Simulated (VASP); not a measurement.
Sc2NF3:

```
Sc N F
1.0
     3.64528    0.00000    0.00000
    -1.82264    3.15691    0.00000
     0.00000    0.00000    6.81268
Sc N F
2 1 3
Direct
  0.66667 0.33333 0.24807
  0.66667 0.33333 0.75193
  0.00000 0.00000 0.00000
  0.00000 0.00000 0.50000
  0.33333 0.66667 0.00000
  0.33333 0.66667 0.50000
```

The cell was generated, and may not be a known phase.

| Quantity | Value |
| --- | --- |
| Program | VASP 6.6.1 |
| Task | relaxation of cell and atoms |
| Functional | PBE |
| Potentials or basis | VASP PAW PBE potentials, release 64 (Sc_sv, N, F) |
| Cutoff | 600 eV |
| k mesh | 4 × 4 × 2 |
| Occupations | gaussian, width 0.15 eV |
| Spin | no spin polarisation |

At the start: pressure -9.3 GPa; volume 13.07 Å³/atom.

Problem. How do energy, volume and symmetry change on relaxing?

Solution. Over 6 steps the energy falls by 487.9 meV/atom and the volume is 10.84 Å³/atom (-17.0 %); space group P-6m2 (No. 187, to 0.1 Å) before and after.

The path:
```tsv
step	energy change (eV)	largest force (eV/Å)	pressure (GPa)	volume (Å³)
1	0.0000	1.5975	-9.26	78.40
2	-2.8400	0.0940	-6.54	68.99
3	-2.8414	0.1495	-6.42	68.87
4	-2.9192	0.2485	2.20	64.06
5	-2.9257	0.2261	0.06	65.06
6	-2.9272	0.0745	-0.06	65.04
```

Final structure:
```cif
data_structure
_symmetry_space_group_name_H-M 'P 1'
_symmetry_Int_Tables_number 1
_cell_length_a 3.6889
_cell_length_b 3.6889
_cell_length_c 5.5187
_cell_angle_alpha 90.000
_cell_angle_beta 90.000
_cell_angle_gamma 120.000
_cell_volume 65.04
loop_
_atom_site_label
_atom_site_type_symbol
_atom_site_fract_x
_atom_site_fract_y
_atom_site_fract_z
_atom_site_occupancy
Sc1 Sc 0.66667 0.33333 0.23905 1
Sc2 Sc 0.66667 0.33333 0.76095 1
N1 N 0.00000 0.00000 0.00000 1
F1 F 0.00000 0.00000 0.50000 1
F2 F 0.33333 0.66667 0.00000 1
F3 F 0.33333 0.66667 0.50000 1
```

Caveat: the k points lie up to 0.57 Å⁻¹ apart in the final cell, too coarse for converged energies and pressures of a metal; the volume moved by over 15 % at a fixed basis, so the end points are rough; the relaxation stopped at a loose force limit of 0.08 eV/Å, so its end isn't a converged minimum.

Run time: the PBE cell relaxation behind this (6 atoms in its input) took 2.8 min on one MPI rank of Intel Xeon (Emerald Rapids). Launch command: `mpirun -np 1 vasp_std > vasp.out`. The host was shared with other jobs.
